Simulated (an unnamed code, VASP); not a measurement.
# Two plane-wave programs on SnO2

```
Sn O
1.0
     3.06210    0.00000    0.00000
    -1.53105    2.66511    0.00000
     0.00000    0.00000   28.88642
Sn O
1 2
Direct
  0.33359 0.66718 0.31157
  0.66654 0.33308 0.35334
  0.66654 0.33308 0.26979
```

Change from the starting cell: uniaxial_y strain +0.5%.

Alike in both runs: task single point; functional PBE; k mesh 12 × 12 × 1; occupations fermi-dirac, width 0.02 eV; no spin polarisation.

```csv
,VASP,unnamed code
version,VASP 6.6.1,unnamed code
potentials or method,"VASP PAW PBE potentials, release 64 (Sn_d, O)","plane waves, PAW"
plane-wave cutoff (eV),520,420
valence electrons in the cell,26,26
```

The unnamed code gave:

| Item | Value |
| --- | --- |
| rms of the force components (eV/Å) | 0.301 |

**Question.** Estimate VASP's values.

**Answer.** rms of the force components (eV/Å): 0.336.

Atom by atom the forces differ by 0.035 eV/Å (rms over components). The unnamed code's warnings: xc potential rough in thin density.

Time and hardware:

- unnamed code: 5.7 s of wall time on 4 threads of an Arm Neoverse V2, started by `dft run input.yaml --threads 4 --pin off --max-ram 5529MiB --backend cpu --events-out ev --progress --plain --runs-dir out`.

Each run was timed once on a host shared with other jobs, which can slow it. A time includes anything else that the run computed. The unnamed code was a development build.
